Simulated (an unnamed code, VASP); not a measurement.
**SnS: VASP beside the unnamed code**

File INCAR:

```
  PREC = Accurate
  ENCUT = 400
  EDIFF = 1E-8
  ISMEAR = -1
  SIGMA = 0.02
  LREAL = False
  LASPH = True
  NELM = 120
  ALGO = Normal
  ISIF = 2
  LWAVE = False
  LCHARG = False
  GGA = PS
  LEFG = True
  NBANDS = 50
  GGA_COMPAT = False
```

The input KPOINTS:

```
Automatic mesh
0
Gamma
  4 11 10
```

File POSCAR:

```
SnS
1.0
   11.3200000000      0.0000000000      0.0000000000
    0.0000000000      4.0500000000      0.0000000000
    0.0000000000      0.0000000000      4.2420000000
Sn S
4 4
Direct
    0.1203544246      0.2500000000      0.1079622665
    0.3796455754      0.7500000000      0.6079622665
    0.6203544246      0.2500000000      0.3920377335
    0.8796455754      0.7500000000      0.8920377335
    0.8516662376      0.2500000000      0.4769495690
    0.6483337624      0.7500000000      0.9769495690
    0.3516662376      0.2500000000      0.0230504310
    0.1483337624      0.7500000000      0.5230504310
```

Input for the unnamed code:

```yaml
crystal:
  lattice:
    - [11.32, 0.0, 0.0]
    - [0.0, 4.05, 0.0]
    - [0.0, 0.0, 4.242]
  atoms:
    - { symbol: Sn, position: [0.1203544246, 0.25, 0.1079622665] }
    - { symbol: Sn, position: [0.3796455754, 0.75, 0.6079622665] }
    - { symbol: Sn, position: [0.6203544246, 0.25, 0.3920377335] }
    - { symbol: Sn, position: [0.8796455754, 0.75, 0.8920377335] }
    - { symbol: S, position: [0.8516662376, 0.25, 0.476949569] }
    - { symbol: S, position: [0.6483337624, 0.75, 0.976949569] }
    - { symbol: S, position: [0.3516662376, 0.25, 0.023050431] }
    - { symbol: S, position: [0.1483337624, 0.75, 0.523050431] }
kpoints:
  mp_grid: { grid: [4, 11, 10] }
scf:
  occupations: { method: fermi_dirac, width: 0.02 }
hamiltonian:
  xc: pbesol
  pseudopotentials: { kind: paw }
output:
  forces: true
  stress: true
  populations: true
  efg:
    quadrupole_moments_barn: { Sn: -0.132, S: -0.0694 }
    contact_densities: true
  write_density: true
  write_potential: true
  elf: true
  volumetric_format: npy
```

Alike in both runs: task electric field gradients; functional PBEsol; k mesh 4 × 11 × 10; occupations fermi-dirac, width 0.02 eV; no spin polarisation.

|  | VASP | unnamed code |
| --- | --- | --- |
| version | VASP 6.6.1 | unnamed code |
| potentials or method | VASP PAW PBE potentials, release 64 (Sn_d, S) | plane-wave PAW, scalar-relativistic |
| plane-wave cutoff (eV) | 400 | 420 |
| valence electrons in the cell | 80 | 80 |

The unnamed code gave:

* gap on the k mesh at the Fermi level (eV): 0.80
* pressure (GPa): -1.7
* traceless stress, the component that is largest in VASP (GPa): 0.37
* rms of the force components (eV/Å): 0.047
* size of Vzz on the site where it differs most (V/Å²): 108.4

Problem. Which values does VASP return?

Solution. gap on the k mesh at the Fermi level (eV): 0.79; pressure (GPa): -1.8; traceless stress, the component that is largest in VASP (GPa): 0.39; rms of the force components (eV/Å): 0.042; size of Vzz on the site where it differs most (V/Å²): 102.4.

VASP's potentials were made for PBE, not for PBEsol. Atom by atom the forces differ by 0.005 eV/Å (rms over components).

Time and hardware:

- unnamed code: 63 s of wall time on 1 thread of an Intel Xeon Platinum 8488C (Sapphire Rapids), started by `dft run input.yaml --threads 1 --pin off --max-ram 3072MiB --backend cpu --events-out ev --progress --plain --runs-dir out`.

Each time is that of a single run on a host shared with other jobs, which can slow it. A time includes anything else that the run computed. The unnamed code was a development build. These times show the scale of the cost.
